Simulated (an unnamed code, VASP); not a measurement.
ZrC in VASP and in the unnamed code

```
CELL_PARAMETERS angstrom
0.00000 2.35021 2.35021
2.35021 0.00000 2.35021
2.35021 2.35021 0.00000
ATOMIC_POSITIONS crystal
Zr 0.50000 0.50000 0.50000
C 0.97873 0.97873 0.02127
```

Change from the starting cell: all C atoms moved -0.100 Å, as atom 2 along Cartesian [0 0 1].

Alike in both runs: task single point; functional PBE; k mesh 18 × 18 × 18; occupations gaussian, width 0.15 eV; no spin polarisation.

|  | VASP | unnamed code |
| --- | --- | --- |
| version | VASP 6.6.1 | unnamed code |
| potentials or method | VASP PAW PBE potentials, release 64 (Zr_sv, C) | scalar-relativistic, plane waves, PAW |
| plane-wave cutoff (eV) | 520 | 420 |
| valence electrons in the cell | 16 | 16 |

```tsv
	VASP	unnamed code	unnamed code less VASP
gap on the k mesh at the Fermi level (eV)	none	none	-
pressure (GPa)	2.2	2.0	-0.25
traceless stress, the component that is largest in VASP (GPa)	1.77	1.76	-0.004
rms of the force components (eV/Å)	0.396	0.394	-0.0014
```

Atom by atom the forces differ by 0.001 eV/Å (rms over components). A gap of «none» marks a metal or a gap that the smearing closes.

How long it took:

- unnamed code: 12 s of wall time on 1 thread of an Arm Neoverse V2, started by `dft run input.yaml --threads 1 --pin off --max-ram 2560MiB --backend cpu --events-out ev --progress --plain --runs-dir out`.

Each run was timed once on a host shared with other jobs, which can slow it. A run may also have computed things that aren't shown. The unnamed code was a development build.
